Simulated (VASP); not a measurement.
# As (P6_3/mmc) in VASP: single point with PBEsol

Aim: the single point of As with PBEsol.

Everything below comes from runs of VASP 6.6.1. Logs are shortened: lines on timing, memory, paths and dates and some standing lists are left out, and cuts for length are marked.

### Step 1. The cell of the first run

It takes space group P6_3/mmc (No. 194, hexagonal). The conventional cell has a = 2.986 Å, b = 2.986 Å, c = 4.812 Å, α = 90.00°, β = 90.00°, γ = 120.00°. As (site symmetry -6m2) has 12 As at 2.96 to 2.99 Å within 3.9 Å.

This isn't the form of As at room conditions, which is rhombohedral.

### Step 2. Single point, PBEsol

INCAR

```
PREC = Accurate ; ENCUT = 500
EDIFF = 1E-6 ; ISMEAR = -4
SIGMA = 0.1 ; LREAL = F
LASPH = T ; NELM = 120
ALGO = Normal ; ISIF = 2
LWAVE = F ; LCHARG = F
GGA = PS ; NBANDS = 12
GGA_COMPAT = F
```

KPOINTS

```
regular mesh
0
Gamma
  14 14 8
```

POSCAR

```
As
1.0
    2.9864430998      0.0000000000      0.0000000000
   -1.4932215499      2.5863355914      0.0000000000
    0.0000000000      0.0000000000      4.8119418371
As
2
Direct
    0.3333333333      0.6666666667      0.2500000000
    0.6666666667      0.3333333333      0.7500000000
```

Potentials or basis: VASP PAW PBE potentials, release 64 (As).

Started as:

```bash
> cat potpaw_PBE.64/As/POTCAR > POTCAR
> mpirun -np 1 vasp_std > vasp.out
```

OUTCAR:

```text
PREC = Accurate
   ENCUT = 500
   EDIFF = 1E-6
   ISMEAR = -4
   LREAL = F
   LASPH = T
   NELM = 120
   ISIF = 2
   GGA = PS

 ion  position               nearest neighbor table
   1  0.333  0.667  0.250-
   2  0.667  0.333  0.750-

  LATTYP: Found a hexagonal cell.
 ALAT       =     2.9864430998
 C/A-ratio  =     1.6112618511

  Lattice vectors:

 A1 = (   2.9864430998,   0.0000000000,   0.0000000000)
 A2 = (  -1.4932215499,   2.5863355914,   0.0000000000)
 A3 = (   0.0000000000,   0.0000000000,   4.8119418371)

Analysis of symmetry for initial positions (statically):
=====================================================================
 Subroutine PRICEL returns:
 Original cell was already a primitive cell.

 Routine SETGRP: Setting up the symmetry group for a
 hexagonal supercell.

 Subroutine GETGRP returns: Found 24 space group operations
 (whereof 12 operations were pure point group operations)
 out of a pool of 24 trial point group operations.

The static configuration has the point symmetry D_3d.
 The point group associated with its full space group is D_6h.

Analysis of symmetry for dynamics (positions and initial velocities):
=====================================================================
 Subroutine PRICEL returns:
 Original cell was already a primitive cell.

 Routine SETGRP: Setting up the symmetry group for a
 hexagonal supercell.

 Subroutine GETGRP returns: Found 24 space group operations
 (whereof 12 operations were pure point group operations)
 out of a pool of 24 trial point group operations.

The dynamic configuration has the point symmetry D_3d.
 The point group associated with its full space group is D_6h.

 Subroutine INISYM returns: Found 24 space group operations
 (whereof 12 operations are pure point group operations),
 and found     1 'primitive' translations

----------------------------------------------------------------------------------------

                                     Primitive cell

  volume of cell :      37.1672

  direct lattice vectors                    reciprocal lattice vectors
     2.986443100  0.000000000  0.000000000     0.334846493  0.193323713  0.000000000
    -1.493221550  2.586335591  0.000000000     0.000000000  0.386647426  0.000000000
     0.000000000  0.000000000  4.811941837     0.000000000  0.000000000  0.207816311

  length of vectors
     2.986443100  2.986443100  4.811941837     0.386647426  0.386647426  0.207816311

[... 92 lines left out ...]
   PSTRESS=    0.0 pullay stress
   NELECT =      10.0000    total number of electrons
   NUPDOWN=      -1.0000    fix difference up-down
   EMIN   =  10.00;   EMAX   =-10.00  energy-range for DOS
   EFERMI =   0.00;   METHOD = LEGACY
   ISMEAR =    -4;   SIGMA  =   0.10  broadening in eV -4-tet -1-fermi 0-gaus
   EFERMI_NEDOS =   21; number of points for ismear=-14 and -15
   IALGO  =     38    algorithm
   IMIX   =      4    mixing-type and parameters
     AMIX     =   0.40;   BMIX     =  1.00
     AMIX_MAG =   1.60;   BMIX_MAG =  1.00
  volume/ion in A,a.u.               =      18.58       125.41
  Fermi-wavevector in a.u.,A,eV,Ry     =   1.056870  1.997195 15.197363  1.116975
  Thomas-Fermi vector in A             =   2.192122
   LORBIT       =      0    0 simple, 1 ext, 2 COOP (PROOUT), +10 PAW based schemes
   GGA     = PS    functional components
   LHFCALC =     F    Hartree Fock is set to
   AEXX    =    0.0000 exact exchange contribution
   IVDW    =     0    specifies the selected vdW correction
   LEPSILON=     F    determine dielectric tensor
   LRPA    =     F    only Hartree local field effects (RPA)
 non-spin polarized calculation
 Fermi weights with tetrahedron method witout Bloechl corrections
  energy-cutoff  :      500.00
  volume of cell :       37.17
 maximum number of plane-waves:       968
 NGX is ok and might be reduce to    24

 number of electron      10.0000001 magnetization

 Free energy of the ion-electron system (eV)
  ---------------------------------------------------
  ext. energy  EPLUGINS =         0.00000000
  ---------------------------------------------------
  free energy    TOTEN  =        -9.18729344 eV

  energy without entropy =       -9.18729344  energy(sigma->0) =       -9.18729344

 E-fermi :   6.7342     XC(G=0): -10.9735

 val. band max:        6.9880980623   @ k =   0.4286   0.1429   0.2500
 cond. band min:       6.5230224887   @ k =   0.4286   0.1429   0.0000
 fundamental gap:     -0.4650755736
 Fermi energy:         6.7341965305

 k-point     1 :       0.0000    0.0000    0.0000
  band No.  band energies     occupation
      1      -8.6769      2.00000
      2      -3.9395      2.00000
      3      -0.2281      2.00000
      4      10.6388      0.00000
      5      10.6388      0.00000
      6      12.4172      0.00000
      7      12.4172      0.00000
      8      12.9303      0.00000
      9      16.0178      0.00000
     10      18.4219      0.00000
     11      18.9403      0.00000
     12      18.9403      0.00000
[... 331 lines left out ...]
 k-point    24 :       0.3571    0.2857    0.0000
  band No.  band energies     occupation
      1      -3.2724      2.00000
      2      -2.6407      2.00000
      3       1.4371      2.00000
      4       3.9010      2.00000
      5       4.2558      2.00000
      6       5.3142      2.00000
      7       5.9551      2.00000
      8       6.1844      1.02642
      9      11.3164      0.00000
     10      19.9583      0.00000
     11      22.2212      0.00000
     12      22.2764      0.00000

 [... further k-points ...]

------------------------ aborting loop because EDIFF is reached ----------------------------------------

  FORCE on cell =-STRESS in cart. coord.  units (eV):
  Direction    XX          YY          ZZ          XY          YZ          ZX
  --------------------------------------------------------------------------------------
  -------------------------------------------------------------------------------------
  Total        0.0442983      0.0442983      0.0458027      0.0000000      0.0000000      0.0000000
  in kB        1.9095828      1.9095828      1.9744332      0.0000000      0.0000000      0.0000000
  external PRESSURE =       1.9311996 kB  Pullay stress =       0.0000000 kB

 VOLUME and BASIS-vectors are now :
 -----------------------------------------------------------------------------
  energy-cutoff  :      500.00
  volume of cell :       37.17
      direct lattice vectors                 reciprocal lattice vectors
     2.986443100  0.000000000  0.000000000     0.334846493  0.193323713  0.000000000
    -1.493221550  2.586335591  0.000000000     0.000000000  0.386647426  0.000000000
     0.000000000  0.000000000  4.811941837     0.000000000  0.000000000  0.207816311

 POSITION                                       TOTAL-FORCE (eV/Angst)
 -----------------------------------------------------------------------------------
     -0.00000      1.72422      1.20299         0.000000     -0.000000      0.000000
      1.49322      0.86211      3.60896         0.000000      0.000000      0.000000
 -----------------------------------------------------------------------------------
    total drift:                                0.000000     -0.000000      0.000000

  FREE ENERGIE OF THE ION-ELECTRON SYSTEM (eV)
  ---------------------------------------------------
  free  energy   TOTEN  =        -9.1872934351 eV

  energy  without entropy=       -9.1872934351  energy(sigma->0) =       -9.18729344
```

OSZICAR:

```text
N       E                     dE             d eps       ncg     rms          rms(c)
DAV:   1     0.246260396174E+02    0.24626E+02   -0.41347E+03  2880   0.681E+02
DAV:   2    -0.785783799517E+01   -0.32484E+02   -0.31240E+02  3920   0.106E+02
DAV:   3    -0.919538441437E+01   -0.13375E+01   -0.13291E+01  3588   0.217E+01
DAV:   4    -0.920049725610E+01   -0.51128E-02   -0.51124E-02  3224   0.147E+00
DAV:   5    -0.920050307642E+01   -0.58203E-05   -0.58206E-05  3476   0.578E-02    0.291E+00
DAV:   6    -0.919153535494E+01    0.89677E-02   -0.41531E-03  3144   0.319E-01    0.170E+00
DAV:   7    -0.918729390127E+01    0.42415E-02   -0.77632E-03  3128   0.434E-01    0.598E-02
DAV:   8    -0.918729345214E+01    0.44912E-06   -0.10609E-04  3260   0.704E-02    0.991E-03
DAV:   9    -0.918729343512E+01    0.17022E-07   -0.91612E-07  2572   0.581E-03
   1 F= -.91872934E+01 E0= -.91872934E+01  d E =0.000000E+00
```

stdout:

```text
POSCAR found type information on POSCAR As
 POSCAR found :  1 types and       2 ions
 scaLAPACK will be used
 -----------------------------------------------------------------------------
|                                                                             |
[... 23 lines left out ...]
|     occupations, so forces and stress will be inaccurate. We suggest        |
|     using a different smearing scheme ISMEAR = 1 or 2 for metals in         |
|     relaxations.                                                            |
|                                                                             |
 -----------------------------------------------------------------------------
```

Wall time 22 s (1 thread of Intel Xeon 8481C, shared host); peak memory 0.18 GiB.

What came out:

```yaml
Free_energy: -9.1873 eV
Pressure: 0.2 GPa
Band_gap_on_the_k_mesh: zero (bands 5 and 6 overlap by 8.42 eV)
```

Levels at points of the mesh, in eV from the Fermi level:
```csv
k point,band 3,band 4,band 5,band 6,band 7,band 8
"(0.00, 0.00, 0.00)",-6.96,3.90,3.90,5.68,5.68,6.20
"(0.50, 0.00, 0.00)",-5.10,-3.50,-2.72,-0.28,0.39,4.17
"(0.00, 0.00, 0.50)",-0.84,-0.84,4.80,4.80,4.80,4.80
"(0.50, 0.00, 0.50)",-6.38,-6.38,1.80,1.80,2.13,2.13
```

Caveat: the PAW data sets were made with another functional, which shifts forces and pressure a little; tetrahedron occupations give inexact forces and stress in metals.
